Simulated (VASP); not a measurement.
# GaAsC in VASP: notebook, part 2 of 2

VASP 6.6.1. Earlier steps stand in the parts before.

## Step 4: Single point, PBE+D3(BJ), collinear spin

Contents of INCAR:

```
SYSTEM = GaAsC
  PREC = Accurate
  ENCUT = 520
  EDIFF = 1E-6
  ISMEAR = 0
  SIGMA = 0.05
  LREAL = .FALSE.
  LASPH = .TRUE.
  NELM = 150
  ALGO = Normal
  ISIF = 2
  LWAVE = .FALSE.
  LCHARG = .TRUE.
  ISPIN = 2
  MAGMOM = 0 0 2
  LORBIT = 11
  LDIPOL = .TRUE.
  IDIPOL = 3
  DIPOL = 0.5 0.5 0.320
  GGA = PE
  IVDW = 12
  LELF = .TRUE.
  LVHAR = .TRUE.
  LVACPOTAV = .TRUE.
  NBANDS = 22
```

Contents of KPOINTS:

```
regular mesh
0
G
  9 9 1
  0 0 0
```

Contents of POSCAR:

```
GaAsC
1.0
    4.0237047014      0.0000000000      0.0000000000
   -2.0118523507      3.4846304888      0.0000000000
    0.0000000000      0.0000000000     17.5874964645
Ga As C
1 1 1
Direct
    0.3333333333      0.6666666667      0.2608385152
    0.6666666667      0.3333333333      0.2274343030
    1.1111111111     -0.1111111111      0.4729210028
```

Potentials or basis: VASP PAW PBE potentials, release 64 (Ga_d, As, C).

Run with:

```bash
> cat potpaw_PBE.64/Ga_d/POTCAR potpaw_PBE.64/As/POTCAR potpaw_PBE.64/C/POTCAR > POTCAR
> mpirun -np 1 vasp_std > vasp.out
```

OUTCAR:

```text
SYSTEM = GaAsC
   PREC = Accurate
   ENCUT = 520
   EDIFF = 1E-6
   ISMEAR = 0
   LREAL = .FALSE.
   LASPH = .TRUE.
   NELM = 150
   ISIF = 2
   ISPIN = 2
   LORBIT = 11
   GGA = PE
   IVDW = 12
 IVDW          = 12

 ion  position               nearest neighbor table
   1  0.333  0.667  0.261-   2 2.40   2 2.40   2 2.40
   2  0.667  0.333  0.227-   1 2.40   1 2.40   1 2.40
   3  0.111  0.889  0.473-

  LATTYP: Found a hexagonal cell.
 ALAT       =     4.0237047014
 C/A-ratio  =     4.3709709757
[... 1432 lines left out ...]
  energy-cutoff  :      520.00
  volume of cell :      246.60
      direct lattice vectors                 reciprocal lattice vectors
     4.023704701  0.000000000  0.000000000     0.248527184  0.143487237  0.000000000
    -2.011852351  3.484630489  0.000000000     0.000000000  0.286974474  0.000000000
     0.000000000  0.000000000 17.587496464     0.000000000  0.000000000  0.056858576

 POSITION                                       TOTAL-FORCE (eV/Angst)
 -----------------------------------------------------------------------------------
     -0.00000      2.32309      4.58750        -0.011202      0.006468      0.156848
      2.01185      1.16154      4.00000        -0.004146      0.002393     -0.036377
     -1.34123      3.09745      8.31750         0.015348     -0.008861     -0.120471
 -----------------------------------------------------------------------------------
    total drift:                                0.000060     -0.000035     -0.000649

  FREE ENERGIE OF THE ION-ELECTRON SYSTEM (eV)
  ---------------------------------------------------
  free  energy   TOTEN  =        -9.4270220374 eV

  energy  without entropy=       -9.4232400671  energy(sigma->0) =       -9.42513105

 vacuum level on the upper side and lower side of the slab         2.500         1.802

 total charge

# of ion       s       p       d       tot
------------------------------------------
    1        0.935   0.707   9.977  11.619
    2        1.234   1.534   0.025   2.793
    3        1.045   0.946   0.000   1.991
--------------------------------------------------
tot          3.214   3.188  10.002  16.404

 magnetization (x)

# of ion       s       p       d       tot
------------------------------------------
    1        0.000  -0.001   0.000  -0.000
    2       -0.000   0.005   0.000   0.004
    3        0.036   0.942   0.000   0.979
--------------------------------------------------
tot          0.037   0.946   0.000   0.983
```

Run time: 15 min. Hardware: 1 thread of Intel Xeon 6975P-C (Granite Rapids), shared host; peak memory 0.58 GiB.

What came out:

* Free energy: -9.4270 eV
* Largest force: 0.157 eV/Å
* Net moment: 2.05 μB per cell
* Site moments: Ga -0.00; As +0.00; C +0.98 μB
* Valence electrons inside the program's atomic spheres: Ga 11.62; As 2.79; C 1.99
* Dispersion energy per atom: -0.115 eV

Forces on the atoms (eV/Å):
```
Ga  -0.011  0.006  0.157
As  -0.004  0.002 -0.036
C    0.015 -0.009 -0.120
```

Levels at points of the mesh, in eV from the Fermi level:
Spin up:
```csv
k point,band 10,band 11,band 12,band 13,band 14,band 15
"(0.00, 0.00, 0.00)",-0.06,-0.06,0.35,0.37,1.27,4.08
```
Spin down:
| k point | band 6 | band 7 | band 8 | band 9 | band 10 | band 11 | band 12 | band 13 | band 14 | band 15 |
| --- | --- | --- | --- | --- | --- | --- | --- | --- | --- | --- |
| (0.00, 0.00, 0.00) | -11.10 | -6.27 | -2.39 | -0.06 | -0.06 | 1.26 | 2.24 | 2.69 | 2.75 | 4.32 |

## Step 5: Single point, PBE+D3(BJ), collinear spin

Contents of INCAR:

```
SYSTEM = GaAsC
PREC = Accurate ; ENCUT = 520
EDIFF = 1E-6 ; ISMEAR = 0
SIGMA = 0.05 ; LREAL = .False.
LASPH = .True. ; NELM = 150
ALGO = Normal ; ISIF = 2
LWAVE = .False. ; LCHARG = .True.
ISPIN = 2 ; MAGMOM = 0 0 2
LORBIT = 11 ; LDIPOL = .True.
IDIPOL = 3 ; DIPOL = 0.5 0.5 0.256
GGA = PE ; IVDW = 12
LELF = .True. ; LVHAR = .True.
LVACPOTAV = .True. ; NBANDS = 22
```

Contents of KPOINTS:

```
Automatic mesh
0
Gamma
  9 9 1
  0 0 0
```

Edit POSCAR of step 4 so:

```diff
@@ -10,2 +10,2 @@
     0.6666666667      0.3333333333      0.2274343030
-    1.1111111111     -0.1111111111      0.4729210028
+    0.8888888889      0.1111111111      0.2784646737
```

Potentials or basis: VASP PAW PBE potentials, release 64 (Ga_d, As, C).

Run with:

```bash
> cat potpaw_PBE.64/Ga_d/POTCAR potpaw_PBE.64/As/POTCAR potpaw_PBE.64/C/POTCAR > POTCAR
> mpirun -np 1 vasp_std > vasp.out
```

OUTCAR:

```text
SYSTEM = GaAsC
   PREC = Accurate
   ENCUT = 520
   EDIFF = 1E-6
   ISMEAR = 0
   LREAL = .False.
   LASPH = .True.
   NELM = 150
   ISIF = 2
   ISPIN = 2
   LORBIT = 11
   GGA = PE
   IVDW = 12
 IVDW          = 12

 ion  position               nearest neighbor table
   1  0.333  0.667  0.261-   3 2.07   3 2.07   2 2.40   2 2.40   2 2.40
   2  0.667  0.333  0.227-   3 1.79   1 2.40   1 2.40   1 2.40
   3  0.889  0.111  0.278-   2 1.79   1 2.07   1 2.07

  LATTYP: Found a hexagonal cell.
 ALAT       =     4.0237047014
 C/A-ratio  =     4.3709709757

  Lattice vectors:

 A1 = (   4.0237047014,   0.0000000000,   0.0000000000)
 A2 = (  -2.0118523507,   3.4846304888,   0.0000000000)
 A3 = (   0.0000000000,   0.0000000000,  17.5874964645)

Analysis of symmetry for initial positions (statically):
=====================================================================
 Subroutine PRICEL returns:
 Original cell was already a primitive cell.

 Routine SETGRP: Setting up the symmetry group for a
 hexagonal supercell.

 Subroutine GETGRP returns: Found  2 space group operations
 (whereof  2 operations were pure point group operations)
 out of a pool of 24 trial point group operations.

The static configuration has the point symmetry C_1h.

Analysis of symmetry for dynamics (positions and initial velocities):
=====================================================================
 Subroutine PRICEL returns:
 Original cell was already a primitive cell.

 Routine SETGRP: Setting up the symmetry group for a
 hexagonal supercell.

 Subroutine GETGRP returns: Found  2 space group operations
 (whereof  2 operations were pure point group operations)
 out of a pool of 24 trial point group operations.

The dynamic configuration has the point symmetry C_1h.

Analysis of structural, dynamic, and magnetic symmetry:
=====================================================================
 Subroutine PRICEL returns:
 Original cell was already a primitive cell.

[... 158 lines left out ...]

  energy without entropy =      -11.65240725  energy(sigma->0) =      -11.65383857

 E-fermi :  -2.5460     XC(G=0):  -2.7256

 val. band max:       -2.5496876507   @ k =   0.0000   0.0000   0.0000
 cond. band min:      -2.5347599713   @ k =  -0.1111   0.2222   0.0000
 fundamental gap:      0.0149276795
 Fermi energy:        -2.5459853128

 spin component 1

 k-point     1 :       0.0000    0.0000    0.0000
  band No.  band energies     occupation
      1     -18.8094      1.00000
      2     -17.9314      1.00000
      3     -17.8998      1.00000
      4     -17.8304      1.00000
      5     -17.8134      1.00000
      6     -16.8443      1.00000
[... 589 lines left out ...]
     21       6.1729      0.00000
     22       6.3003      0.00000

 [... further k-points ...]

 spin component 2

 k-point     1 :       0.0000    0.0000    0.0000
  band No.  band energies     occupation
      1     -18.8094      1.00000
      2     -17.9314      1.00000
      3     -17.8998      1.00000
      4     -17.8304      1.00000
      5     -17.8134      1.00000
      6     -16.8443      1.00000
[... 589 lines left out ...]
     21       6.1686      0.00000
     22       6.2950      0.00000

 [... further k-points ...]

------------------------ aborting loop because EDIFF is reached ----------------------------------------

 Edisp (eV)   -0.42218

 E8    (eV) :    -0.1869

  FORCE on cell =-STRESS in cart. coord.  units (eV):
  Direction    XX          YY          ZZ          XY          YZ          ZX
  --------------------------------------------------------------------------------------
  -------------------------------------------------------------------------------------
  Total       6.98969     4.78856     2.16271    -1.90624    -0.67821     1.17469
  in kB      45.41316    31.11202    14.05150   -12.38515    -4.40642     7.63216
  external pressure =       30.19 kB  Pullay stress =        0.00 kB

 VOLUME and BASIS-vectors are now :
 -----------------------------------------------------------------------------
  energy-cutoff  :      520.00
  volume of cell :      246.60
      direct lattice vectors                 reciprocal lattice vectors
     4.023704701  0.000000000  0.000000000     0.248527184  0.143487237  0.000000000
    -2.011852351  3.484630489  0.000000000     0.000000000  0.286974474  0.000000000
     0.000000000  0.000000000 17.587496464     0.000000000  0.000000000  0.056858576

 POSITION                                       TOTAL-FORCE (eV/Angst)
 -----------------------------------------------------------------------------------
     -0.00000      2.32309      4.58750         0.118409     -0.068363      1.197619
      2.01185      1.16154      4.00000        -1.350179      0.779526     -2.833968
      3.35309      0.38718      4.89750         1.231770     -0.711163      1.636349
 -----------------------------------------------------------------------------------
    total drift:                                0.000079     -0.000046     -0.000440

  FREE ENERGIE OF THE ION-ELECTRON SYSTEM (eV)
  ---------------------------------------------------
  free  energy   TOTEN  =       -12.0774478317 eV

  energy  without entropy=      -12.0745851806  energy(sigma->0) =      -12.07601651

 vacuum level on the upper side and lower side of the slab         2.186         1.590

 total charge

# of ion       s       p       d       tot
------------------------------------------
    1        0.922   0.789  10.062  11.773
    2        1.269   1.541   0.108   2.918
    3        0.946   1.364   0.000   2.309
--------------------------------------------------
tot          3.137   3.694  10.170  17.001

 magnetization (x)

# of ion       s       p       d       tot
------------------------------------------
    1        0.000   0.000   0.000   0.000
    2       -0.000   0.000   0.000   0.000
    3        0.000   0.000   0.000   0.000
--------------------------------------------------
tot          0.000   0.000   0.000   0.000
```

OSZICAR:

```text
N       E                     dE             d eps       ncg     rms          rms(c)
DAV:   1     0.136487365041E+03    0.13649E+03   -0.89620E+03  2224   0.811E+02
DAV:   2     0.623689731818E+01   -0.13025E+03   -0.12495E+03  2586   0.200E+02
DAV:   3    -0.117387808921E+02   -0.17976E+02   -0.17766E+02  3002   0.733E+01
[... 17 lines left out ...]
DAV:  21    -0.116552232882E+02   -0.10279E-03   -0.13785E-05  2286   0.998E-03    0.171E-03
DAV:  22    -0.116552487219E+02   -0.25434E-04   -0.29058E-06  2038   0.461E-03    0.932E-04
DAV:  23    -0.116552595427E+02   -0.10821E-04   -0.77990E-07  1970   0.279E-03    0.546E-04
DAV:  24    -0.116552679236E+02   -0.83808E-05   -0.42027E-07  2006   0.224E-03    0.301E-04
DAV:  25    -0.116552693862E+02   -0.14626E-05   -0.20401E-07  1980   0.180E-03    0.214E-04
DAV:  26    -0.116552698966E+02   -0.51041E-06   -0.88432E-08  2004   0.150E-03
   1 F= -.12077448E+02 E0= -.12076017E+02  d E =-.286265E-02  mag=     0.0000
```

stdout:

```text
POSCAR found type information on POSCAR GaAsC
 POSCAR found :  3 types and       3 ions
 scaLAPACK will be used
 LDA part: xc-table for (Slater+PW92), standard interpolation
 POSCAR, INCAR and KPOINTS ok, starting setup
 FFT: planning ... GRIDC
 FFT: planning ... GRID_SOFT
 FFT: planning ... GRID
 WAVECAR not read
 entering main loop
 -----------------------------------------------------------------------------
|                                                                             |
|           W    W    AA    RRRRR   N    N  II  N    N   GGGG   !!!           |
|           W    W   A  A   R    R  NN   N  II  NN   N  G    G  !!!           |
|           W    W  A    A  R    R  N N  N  II  N N  N  G       !!!           |
|           W WW W  AAAAAA  RRRRR   N  N N  II  N  N N  G  GGG   !            |
|           WW  WW  A    A  R   R   N   NN  II  N   NN  G    G                |
|           W    W  A    A  R    R  N    N  II  N    N   GGGG   !!!           |
|                                                                             |
|     Did not find any points to average over, which means that no vacuum     |
|     field-free region was found. Please increase the size of  your cell     |
|     in the dimension of the dipole correction to obtain accurate            |
|     workfunction values.                                                    |
|                                                                             |
 -----------------------------------------------------------------------------
```

Run time: 13 min. Hardware: 1 thread of Intel Xeon 6975P-C (Granite Rapids), shared host; peak memory 0.58 GiB.

What came out:

| Quantity | Value |
| --- | --- |
| Free energy | -12.0774 eV |
| Largest force | 3.235 eV/Å |
| Band gap on the k mesh | 0.01 eV (least direct gap 0.08 eV) |
| Net moment | 0.00 μB per cell |
| Valence electrons inside the program's atomic spheres | Ga 11.77; As 2.92; C 2.31 |
| Dispersion energy per atom | -0.141 eV |

Forces on the atoms (eV/Å):
```
Ga   0.118 -0.068  1.198
As  -1.350  0.780 -2.834
C    1.232 -0.711  1.636
```

## Step 6: Summary

| cell | gap on the mesh (eV) | moment (μB) | largest force (eV/Å) |
| --- | --- | --- | --- |
| as given, atomic positions A | 0.06 | 1.99 | 1.32 |
| as given, atomic positions B | none | 2.00 | 0.61 |
| as given, atomic positions C | none | 2.05 | 0.16 |
| as given, atomic positions D | 0.01 | 0.00 | 3.23 |

Alike in all rows: task single point; level PBE+D3(BJ); potentials or basis VASP PAW PBE potentials, release 64 (Ga_d, As, C); spin collinear; k mesh 9 × 9 × 1; cutoff (eV) 520; smearing gaussian 0.05 eV.

Total energies depend on the potentials used, so only differences within one code and one set of settings carry meaning.

The gap in the log of VASP goes by the Fermi energy; the results here count the filled bands.